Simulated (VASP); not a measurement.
The system is NaI.

```
CELL_PARAMETERS angstrom
4.04054 0.00000 0.00000
0.00000 4.04054 0.00000
0.00000 0.00000 4.04054
ATOMIC_POSITIONS crystal
Na 0.00000 0.00000 0.00000
I 0.50000 0.50000 0.50000
```

Base run:

| Quantity | Value |
| --- | --- |
| Program | VASP 6.6.1 |
| Functional | PBE-based screened hybrid with 10 % exact exchange |
| Potentials or basis | VASP PAW PBE potentials, release 64 (Na_pv, I) |
| Cutoff | 400 eV |
| k mesh | 4 × 4 × 4 |
| Occupations | gaussian, width 0.01 eV |
| Spin | no spin polarisation |

Its results: band gap on the k mesh 2.65 eV (least direct gap 3.13 eV); pressure 0.3 GPa.

Task: The run is repeated on the same cell with these changes: functional from PBE-based screened hybrid with 10 % exact exchange to PBE-based global hybrid with 30 % exact exchange; share of exact exchange from 0.1 to 0.3. What comes out?

Result: Band gap on the k mesh 4.26 eV (least direct gap 4.72 eV); pressure -0.1 GPa.

Caveats: the structure was generated, so it needn't be the stable form of NaI; the PAW data sets were made with another functional, which shifts forces and pressure a little; spin-orbit coupling is left out, which moves the levels of the heavy elements.

A k mesh can miss the band edges.

Of two timed runs behind this (inputs of 2 atoms), the shorter needed 2 min of wall time and the longer 2.5 min, on one MPI rank of AMD EPYC 7R13 (Zen 3). Launch command: `mpirun -np 1 vasp_std > vasp.out`. The hosts were shared, so the times are rough.
